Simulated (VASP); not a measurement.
# CuF3 (Pm-3m) in VASP: single point with PBE+U

Aim: the single point of CuF3 with PBE+U.

Everything below comes from runs of VASP 6.6.1. Logs are shortened: lines on timing, memory, paths and dates and some standing lists are left out, and cuts for length are marked.

### Step 1. The cell of the first run

It takes space group Pm-3m (No. 221, cubic). The conventional cell has a = 3.723 Å, b = 3.723 Å, c = 3.723 Å, α = 90.00°, β = 90.00°, γ = 90.00°. Within 2.5 Å of Cu (site symmetry m-3m) lie 6 F at 1.86 Å. F (site symmetry 4/mmm) has 2 Cu at 1.86 Å within 2.5 Å.

### Step 2. Single point, PBE+U, collinear spin

Contents of INCAR:

```
ALGO = Normal ; EDIFF = 1E-6
ENCUT = 600 ; GGA = PE
GGA_COMPAT = F ; ISIF = 2
ISMEAR = -1 ; ISPIN = 2
LASPH = T ; LCHARG = F
LDAU = T ; LDAUJ = 0 0
LDAUL = 2 -1 ; LDAUPRINT = 1
LDAUTYPE = 2 ; LDAUU = 4 0
LMAXMIX = 4 ; LORBIT = 11
LREAL = F ; LWAVE = F
MAGMOM = 0.68 0.1 0.1 0.1 ; NBANDS = 28
NELM = 200 ; PREC = Accurate
SIGMA = 0.1
```

Contents of KPOINTS:

```
k-points
0
Gamma
  5 5 5
```

Contents of POSCAR:

```
CuF3
1.0
    3.7229815100      0.0000000000      0.0000000000
    0.0000000000      3.7229815100      0.0000000000
    0.0000000000      0.0000000000      3.7229815100
Cu F
1 3
Direct
    0.0000000000      0.0000000000      0.0000000000
    0.5000000000      0.0000000000      0.0000000000
    0.0000000000      0.5000000000      0.0000000000
    0.0000000000      0.0000000000      0.5000000000
```

Potentials or basis: VASP PAW PBE potentials, release 64 (Cu, F).

Command:

```bash
$ cat potpaw_PBE.64/Cu/POTCAR potpaw_PBE.64/F/POTCAR > POTCAR
$ mpirun -np 1 vasp_std > vasp.out
```

OUTCAR:

```text
EDIFF = 1E-6
   ENCUT = 600
   GGA = PE
   ISIF = 2
   ISMEAR = -1
   ISPIN = 2
   LASPH = T
   LORBIT = 11
   LREAL = F
   NELM = 200
   PREC = Accurate

 ion  position               nearest neighbor table
   1  0.000  0.000  0.000-   2 1.86   3 1.86   4 1.86   4 1.86   3 1.86   2 1.86
   2  0.500  0.000  0.000-   1 1.86   1 1.86
   3  0.000  0.500  0.000-   1 1.86   1 1.86
   4  0.000  0.000  0.500-   1 1.86   1 1.86

  LATTYP: Found a simple cubic cell.
 ALAT       =     3.7229815100

  Lattice vectors:

 A1 = (   3.7229815100,   0.0000000000,   0.0000000000)
 A2 = (   0.0000000000,   3.7229815100,   0.0000000000)
 A3 = (   0.0000000000,   0.0000000000,   3.7229815100)

Analysis of symmetry for initial positions (statically):
=====================================================================
 Subroutine PRICEL returns:
 Original cell was already a primitive cell.

 Routine SETGRP: Setting up the symmetry group for a
 simple cubic supercell.

 Subroutine GETGRP returns: Found 48 space group operations
 (whereof 48 operations were pure point group operations)
 out of a pool of 48 trial point group operations.

The static configuration has the point symmetry O_h .

Analysis of symmetry for dynamics (positions and initial velocities):
=====================================================================
 Subroutine PRICEL returns:
 Original cell was already a primitive cell.

 Routine SETGRP: Setting up the symmetry group for a
 simple cubic supercell.

 Subroutine GETGRP returns: Found 48 space group operations
 (whereof 48 operations were pure point group operations)
 out of a pool of 48 trial point group operations.

The dynamic configuration has the point symmetry O_h .

Analysis of structural, dynamic, and magnetic symmetry:
=====================================================================
 Subroutine PRICEL returns:
[... 167 lines left out ...]
  o =  0.9875  v =  0.0000  0.0000  0.0000  0.0000  0.0000  0.0000 -0.3806 -0.0000 -0.9247  0.0000      0.0000  0.0000  0.0000  0.0000  0.0000  0.0000  0.0000  0.0000  0.0000  0.0000
  o =  0.9875  v =  0.0000  0.0000  0.0000  0.0000  0.0000  0.0000  0.9247  0.0000 -0.3806 -0.0000      0.0000  0.0000  0.0000  0.0000  0.0000  0.0000  0.0000  0.0000  0.0000  0.0000
  o =  0.9881  v =  0.0000 -0.7040  0.0000  0.7102 -0.0000  0.0000  0.0000  0.0000  0.0000  0.0000      0.0000  0.0000  0.0000  0.0000  0.0000  0.0000  0.0000  0.0000  0.0000  0.0000
  o =  0.9881  v =  1.0000  0.0000  0.0000  0.0000  0.0000  0.0000  0.0000  0.0000  0.0000  0.0000      0.0000  0.0000  0.0000  0.0000  0.0000  0.0000  0.0000  0.0000  0.0000  0.0000
  o =  0.9881  v =  0.0000  0.7102 -0.0000  0.7040 -0.0000  0.0000  0.0000  0.0000  0.0000  0.0000      0.0000  0.0000  0.0000  0.0000  0.0000  0.0000  0.0000  0.0000  0.0000  0.0000

 number of electron      32.0000016 magnetization       0.9848268

 Free energy of the ion-electron system (eV)
  ---------------------------------------------------
  ext. energy  EPLUGINS =         0.00000000
  ---------------------------------------------------
  free energy    TOTEN  =       -12.76012172 eV

  energy without entropy =      -12.72522400  energy(sigma->0) =      -12.74267286

 E-fermi :  -2.2393     XC(G=0):  -9.0782

 val. band max:       -2.2430468149   @ k =   0.2000   0.0000   0.0000
 cond. band min:      -1.7354788174   @ k =   0.4000   0.2000   0.2000
 fundamental gap:      0.5075679975
 Fermi energy:        -2.2393330900

 spin component 1

 k-point     1 :       0.0000    0.0000    0.0000
  band No.  band energies     occupation
      1     -23.9599      1.00000
      2     -23.0022      1.00000
      3     -23.0022      1.00000
      4      -6.5214      1.00000
      5      -6.5214      1.00000
      6      -6.5214      1.00000
[... 299 lines left out ...]
     27      23.4294      0.00000
     28      23.4294      0.00000
 Fermi energy:        -2.2393330900

 spin component 2

 k-point     1 :       0.0000    0.0000    0.0000
  band No.  band energies     occupation
      1     -23.7836      1.00000
      2     -22.7516      1.00000
      3     -22.7516      1.00000
      4      -6.2734      1.00000
      5      -6.2734      1.00000
      6      -6.2734      1.00000
[... 299 lines left out ...]
     27      23.4740      0.00000
     28      23.4740      0.00000

------------------------ aborting loop because EDIFF is reached ----------------------------------------

  FORCE on cell =-STRESS in cart. coord.  units (eV):
  Direction    XX          YY          ZZ          XY          YZ          ZX
  --------------------------------------------------------------------------------------
  -------------------------------------------------------------------------------------
  Total        1.6695621      1.6695621      1.6695621     -0.0000000      0.0000000      0.0000000
  in kB       51.8370795     51.8370795     51.8370795     -0.0000000      0.0000000      0.0000000
  external PRESSURE =      51.8370795 kB  Pullay stress =       0.0000000 kB

 VOLUME and BASIS-vectors are now :
 -----------------------------------------------------------------------------
  energy-cutoff  :      600.00
  volume of cell :       51.60
      direct lattice vectors                 reciprocal lattice vectors
     3.722981510  0.000000000  0.000000000     0.268601925  0.000000000  0.000000000
     0.000000000  3.722981510  0.000000000     0.000000000  0.268601925  0.000000000
     0.000000000  0.000000000  3.722981510     0.000000000  0.000000000  0.268601925

 POSITION                                       TOTAL-FORCE (eV/Angst)
 -----------------------------------------------------------------------------------
      0.00000      0.00000      0.00000         0.000000      0.000000      0.000000
      1.86149      0.00000      0.00000         0.000000      0.000000      0.000000
      0.00000      1.86149      0.00000         0.000000      0.000000      0.000000
      0.00000      0.00000      1.86149         0.000000      0.000000      0.000000
 -----------------------------------------------------------------------------------
    total drift:                                0.000000      0.000000      0.000000

  FREE ENERGIE OF THE ION-ELECTRON SYSTEM (eV)
  ---------------------------------------------------
  free  energy   TOTEN  =       -12.7601217181 eV

  energy  without entropy=      -12.7252240004  energy(sigma->0) =      -12.74267286

 total charge

# of ion       s       p       d       tot
------------------------------------------
    1        0.353   0.495   8.963   9.811
    2        1.737   4.322   0.000   6.059
    3        1.737   4.322   0.000   6.059
    4        1.737   4.322   0.000   6.059
--------------------------------------------------
tot          5.564  13.460   8.963  27.988

 magnetization (x)

# of ion       s       p       d       tot
------------------------------------------
    1        0.006   0.018   0.674   0.698
    2        0.004   0.087   0.000   0.091
    3        0.004   0.087   0.000   0.091
    4        0.004   0.087   0.000   0.091
--------------------------------------------------
tot          0.017   0.280   0.674   0.971
```

OSZICAR:

```text
N       E                     dE             d eps       ncg     rms          rms(c)
DAV:   1     0.334351570823E+03    0.33435E+03   -0.17307E+04  1212   0.162E+03
DAV:   2     0.171370451354E+02   -0.31721E+03   -0.28043E+03  1160   0.417E+02
DAV:   3    -0.172938418406E+02   -0.34431E+02   -0.32629E+02  1292   0.127E+02
DAV:   4    -0.181065700552E+02   -0.81273E+00   -0.81081E+00  1224   0.205E+01
DAV:   5    -0.181221618588E+02   -0.15592E-01   -0.15591E-01  1272   0.294E+00    0.159E+01
DAV:   6    -0.143916777512E+02    0.37305E+01   -0.29569E+01  1348   0.117E+02    0.128E+01
DAV:   7    -0.129525137132E+02    0.14392E+01   -0.82724E+00  1348   0.830E+01    0.423E+00
DAV:   8    -0.128600780619E+02    0.92436E-01   -0.56617E-01  1672   0.158E+01    0.270E+00
DAV:   9    -0.127632153214E+02    0.96863E-01   -0.29391E-01  1584   0.300E+01    0.137E+00
DAV:  10    -0.127594514441E+02    0.37639E-02   -0.11348E-01  1452   0.806E+00    0.318E-01
DAV:  11    -0.127598725877E+02   -0.42114E-03   -0.65189E-03  1388   0.685E-01    0.178E-01
DAV:  12    -0.127600854022E+02   -0.21281E-03   -0.31016E-04  1536   0.450E-01    0.103E-01
DAV:  13    -0.127601181076E+02   -0.32705E-04   -0.24595E-04  1436   0.642E-01    0.308E-02
DAV:  14    -0.127601285575E+02   -0.10450E-04   -0.95268E-05  1524   0.226E-01    0.314E-02
DAV:  15    -0.127601228483E+02    0.57092E-05   -0.14129E-05  1604   0.112E-01    0.138E-02
DAV:  16    -0.127601217027E+02    0.11456E-05   -0.47154E-06  1308   0.672E-02    0.307E-03
DAV:  17    -0.127601217181E+02   -0.15408E-07   -0.54575E-07   840   0.134E-02
   1 F= -.12760122E+02 E0= -.12742673E+02  d E =-.348977E-01  mag=     0.9851
```

Wall time 54 s (1 thread of Intel Xeon 8481C, shared host); peak memory 0.19 GiB.

Results:

```yaml
Free_energy: -12.7601 eV
Pressure: 5.2 GPa
Net_moment: 0.98 μB per cell
Site_moments: Cu +0.70; F +0.09 μB
Valence_electrons_inside_the_program's_atomic_spheres: Cu 9.81; F 6.06
```

Levels at points of the mesh, in eV from the Fermi level:
Spin up:
```tsv
k point	band 15	band 16	band 17	band 18	band 19	band 20
(0.00, 0.00, 0.00)	-1.16	-1.16	-1.16	7.45	12.26	17.55
```
Spin down:
| k point | band 14 | band 15 | band 16 | band 17 | band 18 | band 19 |
| --- | --- | --- | --- | --- | --- | --- |
| (0.00, 0.00, 0.00) | -1.06 | -1.03 | -1.03 | -1.03 | 7.54 | 12.38 |

Eigenvalues of the final occupation matrices:
```
    site  spin  trace               eigenvalues
site 1 d     1   4.83  0.93 0.93 0.99 0.99 0.99
site 1 d     2   4.16  0.60 0.60 0.99 0.99 0.99
```

Caveat: the cell stands under pressure; a cell with one magnetic atom can't hold antiferromagnetic order, which such compounds often take.
